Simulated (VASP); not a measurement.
# TiC (Fm-3m) in VASP: single point with LDA

Aim: the single point of TiC with LDA.

All numbers are computed with VASP 6.6.1; they aren't measurements. Logs are shortened: lines on timing, memory, paths and dates and some standing lists are left out, and cuts for length are marked.

## (1) The cell of the first run

It takes space group Fm-3m (No. 225, cubic). The conventional cell has a = 4.331 Å, b = 4.331 Å, c = 4.331 Å, α = 90.00°, β = 90.00°, γ = 90.00°. Ti (site symmetry m-3m) has 6 C at 2.17 Å within 2.9 Å. Within 2.9 Å of C (site symmetry m-3m) lie 6 Ti at 2.17 Å.

## (2) Single point, LDA

INCAR

```
PREC     = Accurate       # precision mode
ENCUT    = 600            # plane-wave cutoff, eV
EDIFF    = 1E-6           # SCF threshold, eV
ISMEAR   = 0              # smearing method
SIGMA    = 0.1            # smearing width, eV
LREAL    = False          # projectors in reciprocal space
LASPH    = True           # aspherical terms in the spheres
NELM     = 120            # most SCF steps
ALGO     = Normal         # electronic algorithm
ISIF     = 2              # what is computed and relaxed
LWAVE    = False          # write WAVECAR
LCHARG   = True           # write CHGCAR
LELF     = True           # ELF
LVHAR    = True         
NBANDS   = 15             # bands
GGA_COMPAT= False
```

KPOINTS

```
regular mesh
0
Gamma
  8 8 8
```

POSCAR

```
TiC
1.0
    0.0000000000      2.1657188400      2.1657188400
    2.1657188400      0.0000000000      2.1657188400
    2.1657188400      2.1657188400      0.0000000000
Ti C
1 1
Direct
    0.0000000000      0.0000000000      0.0000000000
    0.5000000000      0.5000000000      0.5000000000
```

Potentials or basis: VASP PAW LDA potentials, release 64 (Ti_sv, C).

Launch:

```
$ cat potpaw_LDA.64/Ti_sv/POTCAR potpaw_LDA.64/C/POTCAR > POTCAR
$ mpirun -np 1 vasp_std > vasp.out
```

OUTCAR:

```text
PREC = Accurate
   ENCUT = 600
   EDIFF = 1E-6
   ISMEAR = 0
   LREAL = False
   LASPH = True
   NELM = 120
   ISIF = 2

 ion  position               nearest neighbor table
   1  0.000  0.000  0.000-   2 2.17   2 2.17   2 2.17   2 2.17   2 2.17   2 2.17
   2  0.500  0.500  0.500-   1 2.17   1 2.17   1 2.17   1 2.17   1 2.17   1 2.17

  LATTYP: Found a face centered cubic cell.
 ALAT       =     4.3314376800

  Lattice vectors:

 A1 = (   0.0000000000,   2.1657188400,   2.1657188400)
 A2 = (   2.1657188400,   0.0000000000,   2.1657188400)
 A3 = (   2.1657188400,   2.1657188400,   0.0000000000)

Analysis of symmetry for initial positions (statically):
=====================================================================
 Subroutine PRICEL returns:
 Original cell was already a primitive cell.

 Routine SETGRP: Setting up the symmetry group for a
 face centered cubic supercell.

 Subroutine GETGRP returns: Found 48 space group operations
 (whereof 48 operations were pure point group operations)
 out of a pool of 48 trial point group operations.

The static configuration has the point symmetry O_h .

Analysis of symmetry for dynamics (positions and initial velocities):
=====================================================================
 Subroutine PRICEL returns:
 Original cell was already a primitive cell.

 Routine SETGRP: Setting up the symmetry group for a
 face centered cubic supercell.

 Subroutine GETGRP returns: Found 48 space group operations
 (whereof 48 operations were pure point group operations)
 out of a pool of 48 trial point group operations.

The dynamic configuration has the point symmetry O_h .

 Subroutine INISYM returns: Found 48 space group operations
 (whereof 48 operations are pure point group operations),
 and found     1 'primitive' translations

----------------------------------------------------------------------------------------

                                     Primitive cell

  volume of cell :      20.3159

  direct lattice vectors                    reciprocal lattice vectors
     0.000000000  2.165718840  2.165718840    -0.230870227  0.230870227  0.230870227
     2.165718840  0.000000000  2.165718840     0.230870227 -0.230870227  0.230870227
     2.165718840  2.165718840  0.000000000     0.230870227  0.230870227 -0.230870227

  length of vectors
     3.062788956  3.062788956  3.062788956     0.399878963  0.399878963  0.399878963

  position of ions in fractional coordinates (direct lattice)
     0.000000000  0.000000000  0.000000000
     0.500000000  0.500000000  0.500000000

  ion indices of the primitive-cell ions
   primitive index   ion index
                 1           1
                 2           2

----------------------------------------------------------------------------------------

 KPOINTS: regular mesh

Automatic generation of k-mesh.
 Grid dimensions read from file:
 generate k-points for:    8    8    8

 Generating k-lattice:

  Cartesian coordinates                     Fractional coordinates (reciprocal lattice)
    -0.028858778  0.028858778  0.028858778     0.125000000  0.000000000  0.000000000
     0.028858778 -0.028858778  0.028858778     0.000000000  0.125000000  0.000000000
     0.028858778  0.028858778 -0.028858778     0.000000000  0.000000000  0.125000000

  Length of vectors
     0.049984870  0.049984870  0.049984870

  Shift w.r.t. Gamma in fractional coordinates (k-lattice)
     0.000000000  0.000000000  0.000000000

 Subroutine IBZKPT returns following result:
 ===========================================

 Found     29 irreducible k-points:

 Following reciprocal coordinates:
            Coordinates               Weight
  0.000000  0.000000  0.000000      1.000000
  0.125000  0.000000  0.000000      8.000000
  0.250000  0.000000  0.000000      8.000000
  0.375000  0.000000  0.000000      8.000000
  0.500000  0.000000  0.000000      4.000000
  0.125000  0.125000  0.000000      6.000000
[... 16 lines left out ...]
  0.500000  0.250000  0.125000     48.000000
 -0.375000  0.250000  0.125000     24.000000
 [... further k-points ...]
   k-points           NKPTS =     29   k-points in BZ     NKDIM =     29   number of bands    NBANDS=     15
   number of dos      NEDOS =    301   number of ions     NIONS =      2
   total plane-waves  NPLWV =  13824
   dimension x,y,z NGX =    24 NGY =   24 NGZ =   24
   dimension x,y,z NGXF=    48 NGYF=   48 NGZF=   48
   ions per type =               1   1
   NGX,Y,Z   is equivalent  to a cutoff of  13.03, 13.03, 13.03 a.u.
   NGXF,Y,Z  is equivalent  to a cutoff of  26.05, 26.05, 26.05 a.u.
 SYSTEM =  unknown system
   PREC   = accura    normal or accurate (medium, high low for compatibility)
   ISTART =      0    job   : 0-new  1-cont  2-samecut
   ICHARG =      2    charge: 1-file 2-atom 10-const
   ISPIN  =      1    spin polarized calculation?
   LNONCOLLINEAR =      F non collinear calculations
   LSORBIT =      F    spin-orbit coupling
   LASPH  =      T    aspherical Exc in radial PAW
   ENCUT  =  600.0 eV  44.10 Ry    6.64 a.u.   6.12  6.12  6.12*2*pi/ulx,y,z
   NELM   =    120;   NELMIN=  2; NELMDL= -5     # of ELM steps
   EDIFF  = 0.1E-05   stopping-criterion for ELM
   LREAL  =      F    real-space projection
   EDIFFG = 0.1E-04   stopping-criterion for IOM
   NSW    =      0    number of steps for IOM
   IBRION =     -1    ionic relax: 0-MD 1-quasi-New 2-CG
   NFREE  =      0    steps in history (QN), initial steepest desc. (CG)
   ISIF   =      2    stress and relaxation
   ISYM   =      2    0-nonsym 1-usesym 2-fastsym
   POTIM  = 0.5000    time-step for ionic-motion
   TEBEG  =    0.0;   TEEND  =   0.0 temperature during run
   PSTRESS=    0.0 pullay stress
   NELECT =      16.0000    total number of electrons
   NUPDOWN=      -1.0000    fix difference up-down
   EMIN   =  10.00;   EMAX   =-10.00  energy-range for DOS
   EFERMI =   0.00;   METHOD = LEGACY
   ISMEAR =     0;   SIGMA  =   0.10  broadening in eV -4-tet -1-fermi 0-gaus
   EFERMI_NEDOS =   21; number of points for ismear=-14 and -15
   IALGO  =     38    algorithm
   IMIX   =      4    mixing-type and parameters
     AMIX     =   0.40;   BMIX     =  1.00
     AMIX_MAG =   1.60;   BMIX_MAG =  1.00
  volume/ion in A,a.u.               =      10.16        68.55
  Fermi-wavevector in a.u.,A,eV,Ry     =   1.511829  2.856943 31.097854  2.285628
  Thomas-Fermi vector in A             =   2.621834
   LORBIT       =      0    0 simple, 1 ext, 2 COOP (PROOUT), +10 PAW based schemes
   GGA     = CA    functional components
   LHFCALC =     F    Hartree Fock is set to
   AEXX    =    0.0000 exact exchange contribution
   IVDW    =     0    specifies the selected vdW correction
   LEPSILON=     F    determine dielectric tensor
   LRPA    =     F    only Hartree local field effects (RPA)
 non-spin polarized calculation
 Gauss-broadening in eV      SIGMA  =   0.10
  energy-cutoff  :      600.00
  volume of cell :       20.32
 maximum number of plane-waves:       700
   NGX = 13   NGY = 13   NGZ = 13

 number of electron      16.0000000 magnetization

 Free energy of the ion-electron system (eV)
  ---------------------------------------------------
  ext. energy  EPLUGINS =         0.00000000
  ---------------------------------------------------
  free energy    TOTEN  =       -20.50276075 eV

  energy without entropy =      -20.50091442  energy(sigma->0) =      -20.50183758

 E-fermi :   9.1794     XC(G=0): -12.9762

 val. band max:        8.9979540043   @ k =   0.3750   0.3750   0.0000
 cond. band min:       9.2010613838   @ k =   0.1250   0.1250   0.0000
 fundamental gap:      0.2031073795
 Fermi energy:         9.1793943323

 k-point     1 :       0.0000    0.0000    0.0000
  band No.  band energies     occupation
      1     -46.6454      2.00000
      2     -23.0524      2.00000
      3     -23.0524      2.00000
      4     -23.0524      2.00000
      5      -2.9760      2.00000
      6       9.8615      0.00000
      7       9.8615      0.00000
      8       9.8615      0.00000
      9      10.9233      0.00000
     10      10.9233      0.00000
     11      10.9233      0.00000
     12      10.9442      0.00000
     13      10.9442      0.00000
     14      19.8361      0.00000
     15      23.2808      0.00000

 k-point     2 :       0.1250    0.0000    0.0000
  band No.  band energies     occupation
      1     -46.6341      2.00000
      2     -23.1305      2.00000
      3     -23.0598      2.00000
      4     -23.0598      2.00000
      5      -2.6252      2.00000
      6       8.5846      2.00000
      7       8.9415      1.99923
      8       8.9415      1.99923
      9      10.2919      0.00000
     10      10.2919      0.00000
     11      11.4683      0.00000
     12      13.0002      0.00000
     13      13.0002      0.00000
     14      20.3569      0.00000
     15      23.3507      0.00000

 k-point     3 :       0.2500    0.0000    0.0000
  band No.  band energies     occupation
      1     -46.6067      2.00000
      2     -23.3150      2.00000
      3     -23.0775      2.00000
      4     -23.0775      2.00000
      5      -1.6576      2.00000
      6       6.5167      2.00000
      7       7.5372      2.00000
      8       7.5372      2.00000
      9      10.9455      0.00000
     10      10.9455      0.00000
     11      12.0460      0.00000
     12      15.0736      0.00000
     13      15.0736      0.00000
     14      20.3653      0.00000
     15      23.6262      0.00000

 k-point     4 :       0.3750    0.0000    0.0000
  band No.  band energies     occupation
      1     -46.5791      2.00000
      2     -23.4944      2.00000
      3     -23.0951      2.00000
      4     -23.0951      2.00000
      5      -0.3319      2.00000
      6       4.5163      2.00000
      7       6.6425      2.00000
      8       6.6425      2.00000
      9      11.7306      0.00000
     10      11.7306      0.00000
     11      12.7734      0.00000
     12      16.7198      0.00000
     13      16.7198      0.00000
     14      18.5870      0.00000
     15      25.0022      0.00000
[... 307 lines left out ...]
 k-point    22 :       0.3750    0.2500    0.1250
  band No.  band energies     occupation
      1     -46.5862      2.00000
      2     -23.3514      2.00000
      3     -23.1733      2.00000
      4     -23.1055      2.00000
      5      -1.0859      2.00000
      6       5.6131      2.00000
      7       7.3414      2.00000
      8       7.5179      2.00000
      9      10.3004      0.00000
     10      11.9373      0.00000
     11      12.9848      0.00000
     12      13.5623      0.00000
     13      16.2423      0.00000
     14      21.7272      0.00000
     15      23.0366      0.00000

 k-point    23 :       0.5000    0.2500    0.1250
  band No.  band energies     occupation
      1     -46.5640      2.00000
      2     -23.4473      2.00000
      3     -23.2228      2.00000
      4     -23.1312      2.00000
      5      -0.2129      2.00000
      6       4.8131      2.00000
      7       6.5126      2.00000
      8       6.9631      2.00000
      9      11.0590      0.00000
     10      12.2912      0.00000
     11      13.0357      0.00000
     12      14.5627      0.00000
     13      16.6166      0.00000
     14      20.8084      0.00000
     15      23.3075      0.00000

 k-point    24 :      -0.3750    0.2500    0.1250
  band No.  band energies     occupation
      1     -46.5547      2.00000
      2     -23.4891      2.00000
      3     -23.2359      2.00000
      4     -23.1466      2.00000
      5       0.2313      2.00000
      6       4.4010      2.00000
      7       6.2534      2.00000
      8       6.7431      2.00000
      9      11.8059      0.00000
     10      11.9472      0.00000
     11      12.9859      0.00000
     12      15.6675      0.00000
     13      16.0534      0.00000
     14      20.2320      0.00000
     15      23.4303      0.00000

 [... further k-points ...]
[... 5 lines left out ...]
  --------------------------------------------------------------------------------------
  -------------------------------------------------------------------------------------
  Total       -1.5401269     -1.5401269     -1.5401269      0.0000000      0.0000000      0.0000000
  in kB     -121.4593258   -121.4593258   -121.4593258      0.0000000      0.0000000      0.0000000
  external PRESSURE =    -121.4593258 kB  Pullay stress =       0.0000000 kB

 VOLUME and BASIS-vectors are now :
 -----------------------------------------------------------------------------
  energy-cutoff  :      600.00
  volume of cell :       20.32
      direct lattice vectors                 reciprocal lattice vectors
     0.000000000  2.165718840  2.165718840    -0.230870227  0.230870227  0.230870227
     2.165718840  0.000000000  2.165718840     0.230870227 -0.230870227  0.230870227
     2.165718840  2.165718840  0.000000000     0.230870227  0.230870227 -0.230870227

 POSITION                                       TOTAL-FORCE (eV/Angst)
 -----------------------------------------------------------------------------------
      0.00000      0.00000      0.00000        -0.000000      0.000000     -0.000000
      2.16572      2.16572      2.16572         0.000000     -0.000000      0.000000
 -----------------------------------------------------------------------------------
    total drift:                                0.000000     -0.000000     -0.000000

  FREE ENERGIE OF THE ION-ELECTRON SYSTEM (eV)
  ---------------------------------------------------
  free  energy   TOTEN  =       -20.5027607497 eV

  energy  without entropy=      -20.5009144190  energy(sigma->0) =      -20.50183758
```

It took 4.8 s on 1 thread of Intel Xeon 8481C, shared host; peak memory 0.13 GiB.

What came out:

```yaml
Free_energy: -20.5028 eV
Pressure: -12.1 GPa
Band_gap_on_the_k_mesh: zero (bands 8 and 9 overlap by 1.04 eV)
```

Levels at points of the mesh, in eV from the Fermi level:
```csv
k point,band 5,band 6,band 7,band 8,band 9,band 10,band 11,band 12
"(0.00, 0.00, 0.00)",-12.16,0.68,0.68,0.68,1.74,1.74,1.74,1.76
"(0.50, 0.00, 0.00)",-8.62,-5.77,-2.84,-2.84,2.92,2.92,4.11,8.22
"(0.50, 0.50, 0.00)",-9.87,-3.32,-1.62,0.05,0.05,2.77,3.52,3.52
```

Caveat: the cell stands under tension.

The gap in the log of VASP goes by the Fermi energy; the results here count the filled bands.